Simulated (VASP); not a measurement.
# Mn (P6/mmm) in VASP: further runs

The runs below take Mn through single point, with RPBE.

Everything below comes from runs of VASP 6.6.1. Logs are shortened: lines on timing, memory, paths and dates and some standing lists are left out, and cuts for length are marked.

## 1. The cell of the first run

The structure is hexagonal, space group P6/mmm (No. 191). Conventional cell: a = 3.934 Å, b = 3.934 Å, c = 2.466 Å, α = 90.00°, β = 90.00°, γ = 120.00°. Mn (site symmetry 6/mmm) has 14 Mn at 2.47 to 2.58 Å within 3.3 Å. Mn (site symmetry -6m2) has 11 Mn at 2.27 to 2.58 Å within 3.0 Å.

## 2. Single point, RPBE

INCAR

```
ALGO = Normal
EDIFF = 1E-6
ENCUT = 520
GGA = RP
ISIF = 2
ISMEAR = -1
LASPH = True
LCHARG = False
LREAL = False
LWAVE = False
NBANDS = 26
NELM = 80
PREC = Accurate
SIGMA = 0.1
```

KPOINTS

```
k-points
0
Gamma
  12 12 17
```

POSCAR

```
Mn
1.0
    3.9339228341      0.0000000000      0.0000000000
   -1.9669614170      3.4068771108      0.0000000000
    0.0000000000      0.0000000000      2.4658759749
Mn
3
Direct
    1.0000000000      1.0000000000      0.0000000000
    0.3333333333      0.6666666667      0.5000000000
    0.6666666667      0.3333333333      0.5000000000
```

Potentials or basis: VASP PAW PBE potentials, release 64 (Mn_pv).

Launch:

```console
$ cat potpaw_PBE.64/Mn_pv/POTCAR > POTCAR
$ mpirun -np 1 vasp_std > vasp.out
```

OUTCAR:

```text
EDIFF = 1E-6
   ENCUT = 520
   GGA = RP
   ISIF = 2
   ISMEAR = -1
   LASPH = True
   LREAL = False
   NELM = 80
   PREC = Accurate

 ion  position               nearest neighbor table
   1  0.000  0.000  0.000-   2 2.58   3 2.58   2 2.58   3 2.58   2 2.58   2 2.58   3 2.58   3 2.58
                             3 2.58   3 2.58   2 2.58   2 2.58
   2  0.333  0.667  0.500-   3 2.27   3 2.27   3 2.27   1 2.58   1 2.58   1 2.58   1 2.58   1 2.58
                             1 2.58
   3  0.667  0.333  0.500-   2 2.27   2 2.27   2 2.27   1 2.58   1 2.58   1 2.58   1 2.58   1 2.58
                             1 2.58

  LATTYP: Found a hexagonal cell.
 ALAT       =     3.9339228341
 C/A-ratio  =     0.6268236767

  Lattice vectors:

 A1 = (   3.9339228341,   0.0000000000,   0.0000000000)
 A2 = (  -1.9669614170,   3.4068771108,   0.0000000000)
 A3 = (   0.0000000000,   0.0000000000,   2.4658759749)

Analysis of symmetry for initial positions (statically):
=====================================================================
 Subroutine PRICEL returns:
 Original cell was already a primitive cell.

 Routine SETGRP: Setting up the symmetry group for a
 hexagonal supercell.

 Subroutine GETGRP returns: Found 24 space group operations
 (whereof 24 operations were pure point group operations)
 out of a pool of 24 trial point group operations.

The static configuration has the point symmetry D_6h.

Analysis of symmetry for dynamics (positions and initial velocities):
=====================================================================
 Subroutine PRICEL returns:
 Original cell was already a primitive cell.

 Routine SETGRP: Setting up the symmetry group for a
 hexagonal supercell.

 Subroutine GETGRP returns: Found 24 space group operations
 (whereof 24 operations were pure point group operations)
 out of a pool of 24 trial point group operations.

The dynamic configuration has the point symmetry D_6h.

 Subroutine INISYM returns: Found 24 space group operations
 (whereof 24 operations are pure point group operations),
 and found     1 'primitive' translations

----------------------------------------------------------------------------------------

                                     Primitive cell

  volume of cell :      33.0486

  direct lattice vectors                    reciprocal lattice vectors
     3.933922834  0.000000000  0.000000000     0.254199191  0.146761971  0.000000000
    -1.966961417  3.406877111  0.000000000     0.000000000  0.293523942  0.000000000
     0.000000000  0.000000000  2.465875975     0.000000000  0.000000000  0.405535400

  length of vectors
     3.933922834  3.933922834  2.465875975     0.293523942  0.293523942  0.405535400

  position of ions in fractional coordinates (direct lattice)
     0.000000000  0.000000000  0.000000000
     0.333333333  0.666666667  0.500000000
     0.666666667  0.333333333  0.500000000

  ion indices of the primitive-cell ions
   primitive index   ion index
                 1           1
                 2           2
                 3           3

----------------------------------------------------------------------------------------

 KPOINTS: k-points

Automatic generation of k-mesh.
 Grid dimensions read from file:
 generate k-points for:   12   12   17

 Generating k-lattice:

  Cartesian coordinates                     Fractional coordinates (reciprocal lattice)
     0.021183266  0.012230164  0.000000000     0.083333333  0.000000000  0.000000000
     0.000000000  0.024460329  0.000000000     0.000000000  0.083333333  0.000000000
     0.000000000  0.000000000  0.023855024     0.000000000  0.000000000  0.058823529

  Length of vectors
     0.024460329  0.024460329  0.023855024

  Shift w.r.t. Gamma in fractional coordinates (k-lattice)
     0.000000000  0.000000000  0.000000000

 Subroutine IBZKPT returns following result:
 ===========================================

 Found    171 irreducible k-points:

 Following reciprocal coordinates:
            Coordinates               Weight
  0.000000  0.000000  0.000000      1.000000
  0.083333 -0.000000  0.000000      6.000000
  0.166667  0.000000  0.000000      6.000000
  0.250000  0.000000  0.000000      6.000000
  0.333333  0.000000  0.000000      6.000000
  0.416667  0.000000  0.000000      6.000000
[... 16 lines left out ...]
  0.250000  0.000000  0.058824     12.000000
  0.333333  0.000000  0.058824     12.000000
 [... further k-points ...]
   k-points           NKPTS =    171   k-points in BZ     NKDIM =    171   number of bands    NBANDS=     26
   number of dos      NEDOS =    301   number of ions     NIONS =      3
   total plane-waves  NPLWV =  16200
   dimension x,y,z NGX =    30 NGY =   30 NGZ =   18
   dimension x,y,z NGXF=    60 NGYF=   60 NGZF=   36
   ions per type =               3
   NGX,Y,Z   is equivalent  to a cutoff of  12.68, 12.68, 12.14 a.u.
   NGXF,Y,Z  is equivalent  to a cutoff of  25.36, 25.36, 24.27 a.u.
 SYSTEM =  unknown system
   PREC   = accura    normal or accurate (medium, high low for compatibility)
   ISTART =      0    job   : 0-new  1-cont  2-samecut
   ICHARG =      2    charge: 1-file 2-atom 10-const
   ISPIN  =      1    spin polarized calculation?
   LNONCOLLINEAR =      F non collinear calculations
   LSORBIT =      F    spin-orbit coupling
   LASPH  =      T    aspherical Exc in radial PAW
   ENCUT  =  520.0 eV  38.22 Ry    6.18 a.u.   7.31  7.31  4.58*2*pi/ulx,y,z
   NELM   =     80;   NELMIN=  2; NELMDL= -5     # of ELM steps
   EDIFF  = 0.1E-05   stopping-criterion for ELM
   LREAL  =      F    real-space projection
   EDIFFG = 0.1E-04   stopping-criterion for IOM
   NSW    =      0    number of steps for IOM
   IBRION =     -1    ionic relax: 0-MD 1-quasi-New 2-CG
   NFREE  =      0    steps in history (QN), initial steepest desc. (CG)
   ISIF   =      2    stress and relaxation
   ISYM   =      2    0-nonsym 1-usesym 2-fastsym
   POTIM  = 0.5000    time-step for ionic-motion
   TEBEG  =    0.0;   TEEND  =   0.0 temperature during run
   PSTRESS=    0.0 pullay stress
   NELECT =      39.0000    total number of electrons
   NUPDOWN=      -1.0000    fix difference up-down
   EMIN   =  10.00;   EMAX   =-10.00  energy-range for DOS
   EFERMI =   0.00;   METHOD = LEGACY
   ISMEAR =    -1;   SIGMA  =   0.10  broadening in eV -4-tet -1-fermi 0-gaus
   EFERMI_NEDOS =   21; number of points for ismear=-14 and -15
   IALGO  =     38    algorithm
   IMIX   =      4    mixing-type and parameters
     AMIX     =   0.40;   BMIX     =  1.00
     AMIX_MAG =   1.60;   BMIX_MAG =  1.00
  volume/ion in A,a.u.               =      11.02        74.34
  Fermi-wavevector in a.u.,A,eV,Ry     =   1.729996  3.269219 40.720705  2.992887
  Thomas-Fermi vector in A             =   2.804636
   LORBIT       =      0    0 simple, 1 ext, 2 COOP (PROOUT), +10 PAW based schemes
   GGA     = RP    functional components
   LHFCALC =     F    Hartree Fock is set to
   AEXX    =    0.0000 exact exchange contribution
   IVDW    =     0    specifies the selected vdW correction
   LEPSILON=     F    determine dielectric tensor
   LRPA    =     F    only Hartree local field effects (RPA)
 non-spin polarized calculation
  energy-cutoff  :      520.00
  volume of cell :       33.05
 maximum number of plane-waves:       919
 NGX is ok and might be reduce to    30
   NGX = 15   NGY = 15   NGZ =  9

 number of electron      38.9999956 magnetization

 Free energy of the ion-electron system (eV)
  ---------------------------------------------------
  ext. energy  EPLUGINS =         0.00000000
  ---------------------------------------------------
  free energy    TOTEN  =       -25.10729290 eV

  energy without entropy =      -24.98763402  energy(sigma->0) =      -25.04746346

 E-fermi :  10.2168     XC(G=0): -13.7339

 val. band max:       10.2145050339   @ k =   0.2500   0.0833   0.2353
 cond. band min:      10.2176146874   @ k =   0.0000   0.0000   0.2353
 fundamental gap:      0.0031096536
 Fermi energy:        10.2168089945

 k-point     1 :       0.0000    0.0000    0.0000
  band No.  band energies     occupation
      1     -38.0692      2.00000
      2     -38.0692      2.00000
      3     -37.7615      2.00000
      4     -37.7615      2.00000
      5     -37.6619      2.00000
      6     -37.4945      2.00000
[... 18 lines left out ...]
     25      12.0861      0.00000
     26      18.7333      0.00000

 k-point     2 :       0.0833   -0.0000    0.0000
  band No.  band energies     occupation
      1     -38.0820      2.00000
      2     -38.0712      2.00000
      3     -37.7457      2.00000
      4     -37.7426      2.00000
      5     -37.6584      2.00000
      6     -37.4965      2.00000
[... 18 lines left out ...]
     25      12.0738      0.00000
     26      17.2286      0.00000

 k-point     3 :       0.1667    0.0000    0.0000
  band No.  band energies     occupation
      1     -38.1123      2.00000
      2     -38.0698      2.00000
      3     -37.7066      2.00000
      4     -37.6955      2.00000
      5     -37.6483      2.00000
      6     -37.5022      2.00000
[... 18 lines left out ...]
     25      12.0362      0.00000
     26      15.7113      0.00000

 k-point     4 :       0.2500    0.0000    0.0000
  band No.  band energies     occupation
      1     -38.1467      2.00000
      2     -38.0532      2.00000
      3     -37.6578      2.00000
      4     -37.6382      2.00000
      5     -37.6326      2.00000
      6     -37.5123      2.00000
[... 18 lines left out ...]
     25      11.9719      0.00000
     26      14.3582      0.00000

 k-point     5 :       0.3333    0.0000    0.0000
  band No.  band energies     occupation
      1     -38.1761      2.00000
      2     -38.0163      2.00000
      3     -37.6130      2.00000
      4     -37.6094      2.00000
      5     -37.6056      2.00000
      6     -37.5842      2.00000
[... 18 lines left out ...]
     25      11.8789      0.00000
     26      13.2408      0.00000

 k-point     6 :       0.4167    0.0000    0.0000
  band No.  band energies     occupation
      1     -38.1955      2.00000
      2     -37.9647      2.00000
      3     -37.6933      2.00000
      4     -37.5924      2.00000
      5     -37.5700      2.00000
      6     -37.5497      2.00000
[... 427 lines left out ...]
 k-point    21 :       0.0833   -0.0000    0.0588
  band No.  band energies     occupation
      1     -38.0799      2.00000
      2     -38.0691      2.00000
      3     -37.7418      2.00000
      4     -37.7397      2.00000
      5     -37.6712      2.00000
      6     -37.5097      2.00000
[... 18 lines left out ...]
     25      12.0470      0.00000
     26      17.3195      0.00000

 k-point    22 :       0.1667    0.0000    0.0588
  band No.  band energies     occupation
      1     -38.1095      2.00000
      2     -38.0672      2.00000
      3     -37.7037      2.00000
      4     -37.6979      2.00000
      5     -37.6569      2.00000
      6     -37.5155      2.00000
[... 18 lines left out ...]
     25      12.0095      0.00000
     26      15.7966      0.00000

 k-point    23 :       0.2500    0.0000    0.0588
  band No.  band energies     occupation
      1     -38.1433      2.00000
      2     -38.0507      2.00000
      3     -37.6596      2.00000
      4     -37.6559      2.00000
      5     -37.6236      2.00000
      6     -37.5281      2.00000
[... 18 lines left out ...]
     25      11.9471      0.00000
     26      14.4364      0.00000

 k-point    24 :       0.3333    0.0000    0.0588
  band No.  band energies     occupation
      1     -38.1723      2.00000
      2     -38.0144      2.00000
      3     -37.6386      2.00000
      4     -37.6086      2.00000
      5     -37.6034      2.00000
      6     -37.5781      2.00000
[... 18 lines left out ...]
     25      11.8688      0.00000
     26      13.3120      0.00000

 [... further k-points ...]
[... 5 lines left out ...]
  --------------------------------------------------------------------------------------
  -------------------------------------------------------------------------------------
  Total        0.0288148      0.0288148      0.0329309      0.0000000     -0.0000000     -0.0000000
  in kB        1.3969242      1.3969242      1.5964672      0.0000000     -0.0000000     -0.0000000
  external PRESSURE =       1.4634385 kB  Pullay stress =       0.0000000 kB

 VOLUME and BASIS-vectors are now :
 -----------------------------------------------------------------------------
  energy-cutoff  :      520.00
  volume of cell :       33.05
      direct lattice vectors                 reciprocal lattice vectors
     3.933922834  0.000000000  0.000000000     0.254199191  0.146761971  0.000000000
    -1.966961417  3.406877111  0.000000000     0.000000000  0.293523942  0.000000000
     0.000000000  0.000000000  2.465875975     0.000000000  0.000000000  0.405535400

 POSITION                                       TOTAL-FORCE (eV/Angst)
 -----------------------------------------------------------------------------------
      0.00000      0.00000      0.00000         0.000000      0.000000      0.000000
     -0.00000      2.27125      1.23294        -0.000000      0.000000      0.000000
      1.96696      1.13563      1.23294         0.000000      0.000000     -0.000000
 -----------------------------------------------------------------------------------
    total drift:                               -0.000000      0.000000      0.000000

  FREE ENERGIE OF THE ION-ELECTRON SYSTEM (eV)
  ---------------------------------------------------
  free  energy   TOTEN  =       -25.1072929034 eV

  energy  without entropy=      -24.9876340203  energy(sigma->0) =      -25.04746346
```

It took 2.2 min on 1 thread of Intel Xeon 6975P-C, shared host; peak memory 0.22 GiB.

What came out:

- Free energy: -25.1073 eV
- Pressure: 0.1 GPa

Caveat: the PAW data sets were made with another functional, which shifts forces and pressure a little; the run has no spin polarisation. Spin polarisation is off, so any magnetic state and its effect on volume and gap are missing.

## 3. Single point, RPBE, collinear spin, ferromagnetic start

INCAR

```
SYSTEM = Mn
PREC = Accurate
ENCUT = 520
EDIFF = 1E-6
ISMEAR = -1
SIGMA = 0.05
LREAL = .False.
LASPH = .True.
NELM = 150
ALGO = Normal
ISIF = 2
LWAVE = .False.
LCHARG = .True.
ISPIN = 2
MAGMOM = 3 3 3
LORBIT = 11
LMAXMIX = 4
GGA = RP
LELF = .True.
LVHAR = .True.
NBANDS = 30
```

KPOINTS

```
regular mesh
0
Gamma
  9 9 13
  0 0 0
```

POSCAR

```
Mn
1.0
    3.9293229203      0.0000000000      0.0000000000
   -1.9646614601      3.4028934686      0.0000000000
    0.0000000000      0.0000000000      2.4692033262
Mn
3
Direct
    0.0000000000      1.0000000000      0.0000000000
    0.3333333333      0.6666666667      0.5000000000
    0.6666666667      0.3333333333      0.5000000000
```

Potentials or basis: VASP PAW PBE potentials, release 64 (Mn_pv).

Launch:

```console
$ cat potpaw_PBE.64/Mn_pv/POTCAR > POTCAR
$ mpirun -np 1 vasp_std > vasp.out
```

OUTCAR:

```text
SYSTEM = Mn
   PREC = Accurate
   ENCUT = 520
   EDIFF = 1E-6
   ISMEAR = -1
   LREAL = .False.
   LASPH = .True.
   NELM = 150
   ISIF = 2
   ISPIN = 2
   LORBIT = 11
   GGA = RP

 ion  position               nearest neighbor table
   1  0.000  0.000  0.000-   2 2.58   3 2.58   2 2.58   3 2.58   2 2.58   2 2.58   3 2.58   3 2.58
                             3 2.58   3 2.58   2 2.58   2 2.58
   2  0.333  0.667  0.500-   3 2.27   3 2.27   3 2.27   1 2.58   1 2.58   1 2.58   1 2.58   1 2.58
                             1 2.58
   3  0.667  0.333  0.500-   2 2.27   2 2.27   2 2.27   1 2.58   1 2.58   1 2.58   1 2.58   1 2.58
                             1 2.58

  LATTYP: Found a hexagonal cell.
 ALAT       =     3.9293229203
 C/A-ratio  =     0.6284042763

  Lattice vectors:

 A1 = (   3.9293229203,   0.0000000000,   0.0000000000)
 A2 = (  -1.9646614601,   3.4028934686,   0.0000000000)
 A3 = (   0.0000000000,   0.0000000000,   2.4692033262)

Analysis of symmetry for initial positions (statically):
=====================================================================
 Subroutine PRICEL returns:
 Original cell was already a primitive cell.

[... 1781 lines left out ...]
     29      24.3440      0.00000
     30      24.3440      0.00000

 [... further k-points ...]
[... 5 lines left out ...]
  --------------------------------------------------------------------------------------
  -------------------------------------------------------------------------------------
  Total        0.0393049      0.0393049      0.0028144      0.0000000     -0.0000000     -0.0000000
  in kB        1.9073675      1.9073675      0.1365740      0.0000000     -0.0000000     -0.0000000
  external PRESSURE =       1.3171030 kB  Pullay stress =       0.0000000 kB

 VOLUME and BASIS-vectors are now :
 -----------------------------------------------------------------------------
  energy-cutoff  :      520.00
  volume of cell :       33.02
      direct lattice vectors                 reciprocal lattice vectors
     3.929322920  0.000000000  0.000000000     0.254496772  0.146933780  0.000000000
    -1.964661460  3.402893469  0.000000000     0.000000000  0.293867560  0.000000000
     0.000000000  0.000000000  2.469203326     0.000000000  0.000000000  0.404988925

 POSITION                                       TOTAL-FORCE (eV/Angst)
 -----------------------------------------------------------------------------------
      0.00000      0.00000      0.00000         0.000000      0.000000      0.000000
     -0.00000      2.26860      1.23460        -0.000000     -0.000000      0.000000
      1.96466      1.13430      1.23460        -0.000000      0.000000      0.000000
 -----------------------------------------------------------------------------------
    total drift:                               -0.000000      0.000000      0.000000

  FREE ENERGIE OF THE ION-ELECTRON SYSTEM (eV)
  ---------------------------------------------------
  free  energy   TOTEN  =       -25.0589241958 eV

  energy  without entropy=      -25.0268085704  energy(sigma->0) =      -25.04286638

 total charge

# of ion       s       p       d       tot
------------------------------------------
    1        0.393   6.369   5.117  11.879
    2        0.424   6.390   5.177  11.991
    3        0.424   6.390   5.177  11.991
--------------------------------------------------
tot          1.240  19.150  15.471  35.861

 magnetization (x)

# of ion       s       p       d       tot
------------------------------------------
    1        0.000   0.000   0.004   0.004
    2       -0.000  -0.000  -0.001  -0.001
    3       -0.000  -0.000  -0.001  -0.001
--------------------------------------------------
tot         -0.000   0.000   0.002   0.002
```

stdout:

```text
POSCAR found type information on POSCAR Mn
 POSCAR found :  1 types and       3 ions
 scaLAPACK will be used
 -----------------------------------------------------------------------------
|                                                                             |
|                                                                             |
|     You enforced a specific xc type in the INCAR file but a different       |
|     I HOPE YOU KNOW WHAT YOU ARE DOING!                                     |
|                                                                             |
 -----------------------------------------------------------------------------

 LDA part: xc-table for (Slater+PW92), standard interpolation
 POSCAR, INCAR and KPOINTS ok, starting setup
 FFT: planning ... GRIDC
 FFT: planning ... GRID_SOFT
 FFT: planning ... GRID
 WAVECAR not read
 entering main loop
```

It took 3.5 min on 1 thread of Intel Xeon Platinum 8259CL at 2.50GHz (Skylake/Cascade Lake), shared host; peak memory 0.23 GiB.

What came out:

```
Free energy                                           : -25.0589 eV
Pressure                                              : 0.1 GPa
Net moment                                            : 0.00 μB per cell
Valence electrons inside the program's atomic spheres : Mn 11.88, 11.99
```

Caveat: the starting moments collapsed, and a magnetic state may lie lower; the PAW data sets were made with another functional, which shifts forces and pressure a little.
